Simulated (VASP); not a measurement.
# TiN: relaxation of cell and atoms with r2SCAN

Crystal: TiN.

```
Ti N
1.0
     0.00000    2.12062    2.12062
     2.12062    0.00000    2.12062
     2.12062    2.12062    0.00000
Ti N
1 1
Direct
  0.00000 0.00000 0.00000
  0.50000 0.50000 0.50000
```

- Program: VASP 6.6.1
- Task: relaxation of cell and atoms
- Functional: r2SCAN
- Potentials or basis: VASP PAW PBE potentials, release 64 (Ti_sv, N)
- Cutoff: 600 eV
- k mesh: 14 × 14 × 14
- Occupations: gaussian, width 0.1 eV
- Spin: no spin polarisation
- Dipole correction: no
- Further INCAR settings: ALGO = Normal; EDIFF = 1e-06; IBRION = 2; EDIFFG = -0.002; NSW = 100; ISIF = 3

* Relaxed volume: 9.53 Å³/atom
* Relaxed cell: a = 2.998 Å, b = 2.998 Å, c = 2.998 Å, α = 60.00°, β = 60.00°, γ = 60.00°
* Space group after relaxing (to 0.1 Å): Fm-3m (No. 225)
* Energy gained by relaxing: 0.0 meV/atom
* Ionic steps: 3
* Pressure after relaxing: 0.0 GPa
* Band gap on the k mesh: zero (an odd number of electrons rules out a gap without spin polarisation)

Final structure:
```
Ti N
1.0
     0.00000    2.12025    2.12025
     2.12025    0.00000    2.12025
     2.12025    2.12025    0.00000
Ti N
1 1
Direct
  0.00000 0.00000 0.00000
  0.50000 0.50000 0.50000
```

Levels at points of the mesh, in eV from the Fermi level:
| k point | band 6 | band 7 | band 8 | band 9 | band 10 | band 11 | band 12 |
| --- | --- | --- | --- | --- | --- | --- | --- |
| (0.00, 0.00, 0.00) | -2.39 | -2.39 | -2.39 | -0.63 | -0.63 | -0.63 | 0.57 |
| (0.50, 0.00, 0.00) | -8.52 | -5.92 | -5.92 | 1.72 | 1.72 | 2.42 | 5.92 |
| (0.50, 0.50, 0.00) | -6.28 | -3.63 | -3.63 | -3.11 | 1.65 | 2.43 | 2.43 |

Wall time 71 s on 1 thread of Intel(R) Xeon(R) 6975P-C (Granite Rapids), on a shared host, peak memory 0.17 GiB.

Caveat: the PAW data sets were made with another functional, which shifts forces and pressure a little; an odd number of electrons without spin polarisation forces a metal; a magnetic or distorted state may lie lower.
